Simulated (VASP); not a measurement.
# MgS (I-4m2) in VASP: a series of runs

Runs on MgS. Level: PBEsol. Tasks: single point.

All numbers are computed with VASP 6.6.1; they aren't measurements. Logs are shortened: lines on timing, memory, paths and dates and some standing lists are left out, and cuts for length are marked.

**1. The cell of the first run**

Symmetry: I-4m2, No. 119, tetragonal system. The conventional cell has a = 4.036 Å, b = 4.036 Å, c = 5.596 Å, α = 90.00°, β = 90.00°, γ = 90.00°. Mg (site symmetry -4m2) has 4 S at 2.46 Å within 3.2 Å. S (site symmetry -4m2) has 4 Mg at 2.46 Å within 3.2 Å.

**2. Single point, PBEsol (strained cell)**

Input file INCAR:

```
SYSTEM = MgS
PREC = Accurate ; ENCUT = 600
EDIFF = 1E-6 ; ISMEAR = 0
SIGMA = 0.02 ; LREAL = .FALSE.
LASPH = .TRUE. ; NELM = 120
ALGO = Normal ; ISIF = 2
LWAVE = .FALSE. ; LCHARG = .FALSE.
GGA = PS ; NBANDS = 11
GGA_COMPAT = .FALSE.
```

Input file KPOINTS:

```
regular mesh
0
G
  6 6 6
  0 0 0
```

Input file POSCAR:

```
MgS
1.0
    0.0000000000      2.8539585547      2.7979399362
    2.8539585547      0.0000000000      2.7979399362
    2.8539585547      2.8539585547      0.0000000000
Mg S
1 1
Direct
    0.0000000000      0.0000000000      0.0000000000
    0.2500000000      0.2500000000      0.2500000000
```

Potentials or basis: VASP PAW PBE potentials, release 64 (Mg, S).

Started as:

```
$ cat potpaw_PBE.64/Mg/POTCAR potpaw_PBE.64/S/POTCAR > POTCAR
$ mpirun -np 1 vasp_std > vasp.out
```

OUTCAR:

```text
SYSTEM = MgS
   PREC = Accurate
   ENCUT = 600
   EDIFF = 1E-6
   ISMEAR = 0
   LREAL = .FALSE.
   LASPH = .TRUE.
   NELM = 120
   ISIF = 2
   GGA = PS

 ion  position               nearest neighbor table
   1  0.000  0.000  0.000-   2 2.46   2 2.46   2 2.46   2 2.46
   2  0.250  0.250  0.250-   1 2.46   1 2.46   1 2.46   1 2.46

  LATTYP: Found a body centered tetragonal cell.
 ALAT       =     4.0361068945
 C/A-ratio  =     1.3864548236

  Lattice vectors:

 A1 = (   0.0000000000,  -2.8539585547,  -2.7979399362)
 A2 = (   0.0000000000,   2.8539585547,  -2.7979399362)
 A3 = (   2.8539585547,   0.0000000000,   2.7979399362)

Analysis of symmetry for initial positions (statically):
=====================================================================
 Subroutine PRICEL returns:
 Original cell was already a primitive cell.

 Routine SETGRP: Setting up the symmetry group for a
 body centered tetragonal supercell.

 Subroutine GETGRP returns: Found  8 space group operations
 (whereof  8 operations were pure point group operations)
 out of a pool of 16 trial point group operations.

The static configuration has the point symmetry D_2d.

Analysis of symmetry for dynamics (positions and initial velocities):
=====================================================================
 Subroutine PRICEL returns:
 Original cell was already a primitive cell.

 Routine SETGRP: Setting up the symmetry group for a
 body centered tetragonal supercell.

 Subroutine GETGRP returns: Found  8 space group operations
 (whereof  8 operations were pure point group operations)
 out of a pool of 16 trial point group operations.

The dynamic configuration has the point symmetry D_2d.

 Subroutine INISYM returns: Found  8 space group operations
 (whereof  8 operations are pure point group operations),
 and found     1 'primitive' translations

----------------------------------------------------------------------------------------

                                     Primitive cell

  volume of cell :      45.5789

  direct lattice vectors                    reciprocal lattice vectors
     0.000000000  2.853958555  2.797939936    -0.175195256  0.175195256  0.178702907
     2.853958555  0.000000000  2.797939936     0.175195256 -0.175195256  0.178702907
     2.853958555  2.853958555  0.000000000     0.175195256  0.175195256 -0.178702907

  length of vectors
     3.996692047  3.996692047  4.036106895     0.305485653  0.305485653  0.305485653

  position of ions in fractional coordinates (direct lattice)
     0.000000000  0.000000000  0.000000000
     0.250000000  0.250000000  0.250000000

  ion indices of the primitive-cell ions
   primitive index   ion index
                 1           1
                 2           2

----------------------------------------------------------------------------------------

 KPOINTS: regular mesh

Automatic generation of k-mesh.
 Grid dimensions read from file:
 generate k-points for:    6    6    6

 Generating k-lattice:

  Cartesian coordinates                     Fractional coordinates (reciprocal lattice)
    -0.029199209  0.029199209  0.029783818     0.166666667 -0.000000000  0.000000000
     0.029199209 -0.029199209  0.029783818    -0.000000000  0.166666667  0.000000000
     0.029199209  0.029199209 -0.029783818     0.000000000  0.000000000  0.166666667

  Length of vectors
     0.050914276  0.050914276  0.050914276

  Shift w.r.t. Gamma in fractional coordinates (k-lattice)
     0.000000000  0.000000000  0.000000000

 Subroutine IBZKPT returns following result:
 ===========================================

 Found     30 irreducible k-points:

 Following reciprocal coordinates:
            Coordinates               Weight
  0.000000  0.000000  0.000000      1.000000
  0.166667 -0.000000  0.000000      8.000000
  0.333333 -0.000000  0.000000      8.000000
  0.500000 -0.000000  0.000000      4.000000
  0.166667  0.166667  0.000000      2.000000
  0.333333  0.166667  0.000000      8.000000
[... 16 lines left out ...]
  0.333333  0.000000  0.333333      4.000000
  0.500000 -0.000000  0.333333     16.000000
 [... further k-points ...]
   k-points           NKPTS =     30   k-points in BZ     NKDIM =     30   number of bands    NBANDS=     11
   number of dos      NEDOS =    301   number of ions     NIONS =      2
   total plane-waves  NPLWV =  32768
   dimension x,y,z NGX =    32 NGY =   32 NGZ =   32
   dimension x,y,z NGXF=    64 NGYF=   64 NGZF=   64
   ions per type =               1   1
   NGX,Y,Z   is equivalent  to a cutoff of  13.31, 13.31, 13.18 a.u.
   NGXF,Y,Z  is equivalent  to a cutoff of  26.62, 26.62, 26.36 a.u.
 SYSTEM =  MgS
   PREC   = accura    normal or accurate (medium, high low for compatibility)
   ISTART =      0    job   : 0-new  1-cont  2-samecut
   ICHARG =      2    charge: 1-file 2-atom 10-const
   ISPIN  =      1    spin polarized calculation?
   LNONCOLLINEAR =      F non collinear calculations
   LSORBIT =      F    spin-orbit coupling
   LASPH  =      T    aspherical Exc in radial PAW
   ENCUT  =  600.0 eV  44.10 Ry    6.64 a.u.   7.98  7.98  8.06*2*pi/ulx,y,z
   NELM   =    120;   NELMIN=  2; NELMDL= -5     # of ELM steps
   EDIFF  = 0.1E-05   stopping-criterion for ELM
   LREAL  =      F    real-space projection
   EDIFFG = 0.1E-04   stopping-criterion for IOM
   NSW    =      0    number of steps for IOM
   IBRION =     -1    ionic relax: 0-MD 1-quasi-New 2-CG
   NFREE  =      0    steps in history (QN), initial steepest desc. (CG)
   ISIF   =      2    stress and relaxation
   ISYM   =      2    0-nonsym 1-usesym 2-fastsym
   POTIM  = 0.5000    time-step for ionic-motion
   TEBEG  =    0.0;   TEEND  =   0.0 temperature during run
   PSTRESS=    0.0 pullay stress
   NELECT =       8.0000    total number of electrons
   NUPDOWN=      -1.0000    fix difference up-down
   EMIN   =  10.00;   EMAX   =-10.00  energy-range for DOS
   EFERMI =   0.00;   METHOD = LEGACY
   ISMEAR =     0;   SIGMA  =   0.02  broadening in eV -4-tet -1-fermi 0-gaus
   EFERMI_NEDOS =   21; number of points for ismear=-14 and -15
   IALGO  =     38    algorithm
   IMIX   =      4    mixing-type and parameters
     AMIX     =   0.40;   BMIX     =  1.00
     AMIX_MAG =   1.60;   BMIX_MAG =  1.00
  volume/ion in A,a.u.               =      22.79       153.79
  Fermi-wavevector in a.u.,A,eV,Ry     =   0.916608  1.732138 11.431207  0.840170
  Thomas-Fermi vector in A             =   2.041483
   LORBIT       =      0    0 simple, 1 ext, 2 COOP (PROOUT), +10 PAW based schemes
   GGA     = PS    functional components
   LHFCALC =     F    Hartree Fock is set to
   AEXX    =    0.0000 exact exchange contribution
   IVDW    =     0    specifies the selected vdW correction
   LEPSILON=     F    determine dielectric tensor
   LRPA    =     F    only Hartree local field effects (RPA)
 non-spin polarized calculation
 Gauss-broadening in eV      SIGMA  =   0.02
  energy-cutoff  :      600.00
  volume of cell :       45.58
 maximum number of plane-waves:      1540
   NGX = 15   NGY = 15   NGZ = 17

 number of electron       8.0000000 magnetization

 Free energy of the ion-electron system (eV)
  ---------------------------------------------------
  ext. energy  EPLUGINS =         0.00000000
  ---------------------------------------------------
  free energy    TOTEN  =        -8.91582390 eV

  energy without entropy =       -8.91582390  energy(sigma->0) =       -8.91582390

 E-fermi :   1.1106     XC(G=0):  -8.5595

 val. band max:        1.0077196512   @ k =   0.0000   0.0000   0.0000
 cond. band min:       4.2472323542   @ k =   0.0000   0.0000   0.0000
 fundamental gap:      3.2395127030
 Fermi energy:         1.1105697935

 k-point     1 :       0.0000    0.0000    0.0000
  band No.  band energies     occupation
      1     -10.2795      2.00000
      2       0.9584      2.00000
      3       0.9584      2.00000
      4       1.0077      2.00000
      5       4.2472      0.00000
      6       8.8308      0.00000
      7       8.8308      0.00000
      8       8.8490      0.00000
      9      11.5826      0.00000
     10      11.9067      0.00000
     11      14.4854      0.00000

 k-point     2 :       0.1667   -0.0000    0.0000
  band No.  band energies     occupation
      1     -10.1272      2.00000
      2      -0.1179      2.00000
      3       0.8590      2.00000
      4       0.9096      2.00000
      5       5.2667      0.00000
      6       8.5662      0.00000
      7       9.0583      0.00000
      8       9.1176      0.00000
      9      11.0321      0.00000
     10      11.2273      0.00000
     11      13.5369      0.00000

 k-point     3 :       0.3333   -0.0000    0.0000
  band No.  band energies     occupation
      1      -9.7865      2.00000
      2      -1.5818      2.00000
      3       0.6791      2.00000
      4       0.7611      2.00000
      5       5.9679      0.00000
      6       8.7103      0.00000
      7       8.8591      0.00000
      8       9.0220      0.00000
      9      12.0575      0.00000
     10      12.1120      0.00000
     11      12.9011      0.00000

 k-point     4 :       0.5000   -0.0000    0.0000
  band No.  band energies     occupation
      1      -9.5926      2.00000
      2      -2.1939      2.00000
      3       0.5970      2.00000
      4       0.6934      2.00000
      5       5.9479      0.00000
      6       8.4139      0.00000
      7       8.6127      0.00000
      8       9.3782      0.00000
      9      13.6382      0.00000
     10      14.0180      0.00000
     11      14.2079      0.00000
[... 239 lines left out ...]
 k-point    22 :      -0.3333    0.5000    0.1667
  band No.  band energies     occupation
      1      -9.3519      2.00000
      2      -1.5031      2.00000
      3      -0.6491      2.00000
      4      -0.3309      2.00000
      5       5.7413      0.00000
      6       7.6076      0.00000
      7      10.1861      0.00000
      8      10.3463      0.00000
      9      13.3081      0.00000
     10      14.7224      0.00000
     11      14.8619      0.00000

 k-point    23 :       0.3333    0.0000    0.3333
  band No.  band energies     occupation
      1      -9.6339      2.00000
      2      -1.3883      2.00000
      3       0.1788      2.00000
      4       0.1853      2.00000
      5       5.4495      0.00000
      6       6.9790      0.00000
      7      10.0471      0.00000
      8      11.2219      0.00000
      9      11.4843      0.00000
     10      13.6053      0.00000
     11      16.3666      0.00000

 k-point    24 :       0.5000   -0.0000    0.3333
  band No.  band energies     occupation
      1      -9.4395      2.00000
      2      -1.6856      2.00000
      3      -0.4061      2.00000
      4       0.1175      2.00000
      5       5.4261      0.00000
      6       7.3165      0.00000
      7      10.2547      0.00000
      8      11.3068      0.00000
      9      12.5739      0.00000
     10      14.4455      0.00000
     11      15.3928      0.00000

 [... further k-points ...]

------------------------ aborting loop because EDIFF is reached ----------------------------------------

  FORCE on cell =-STRESS in cart. coord.  units (eV):
  Direction    XX          YY          ZZ          XY          YZ          ZX
  --------------------------------------------------------------------------------------
  -------------------------------------------------------------------------------------
  Total       -0.2170234     -0.2170234     -0.1111493      0.0000000     -0.0000000     -0.0000000
  in kB       -7.6287502     -7.6287502     -3.9070900      0.0000000     -0.0000000     -0.0000000
  external PRESSURE =      -6.3881968 kB  Pullay stress =       0.0000000 kB

 VOLUME and BASIS-vectors are now :
 -----------------------------------------------------------------------------
  energy-cutoff  :      600.00
  volume of cell :       45.58
      direct lattice vectors                 reciprocal lattice vectors
     0.000000000  2.853958555  2.797939936    -0.175195256  0.175195256  0.178702907
     2.853958555  0.000000000  2.797939936     0.175195256 -0.175195256  0.178702907
     2.853958555  2.853958555  0.000000000     0.175195256  0.175195256 -0.178702907

 POSITION                                       TOTAL-FORCE (eV/Angst)
 -----------------------------------------------------------------------------------
      0.00000      0.00000      0.00000        -0.000000     -0.000000      0.000000
      1.42698      1.42698      1.39897         0.000000      0.000000     -0.000000
 -----------------------------------------------------------------------------------
    total drift:                               -0.000000     -0.000000      0.000000

  FREE ENERGIE OF THE ION-ELECTRON SYSTEM (eV)
  ---------------------------------------------------
  free  energy   TOTEN  =        -8.9158239043 eV

  energy  without entropy=       -8.9158239043  energy(sigma->0) =       -8.91582390
```

It took 9.4 s on 1 thread of Intel Xeon 8481C, shared host; peak memory 0.18 GiB.

What came out:

```
Free energy            : -8.9158 eV
Pressure               : -0.6 GPa
Band gap on the k mesh : 3.24 eV
```

Caveat: the cell differs from its parent crystal (strained cell); the PAW data sets were made with another functional, which shifts forces and pressure a little. A k mesh can miss the band edges.

(Part 1 of 2 ends here.)
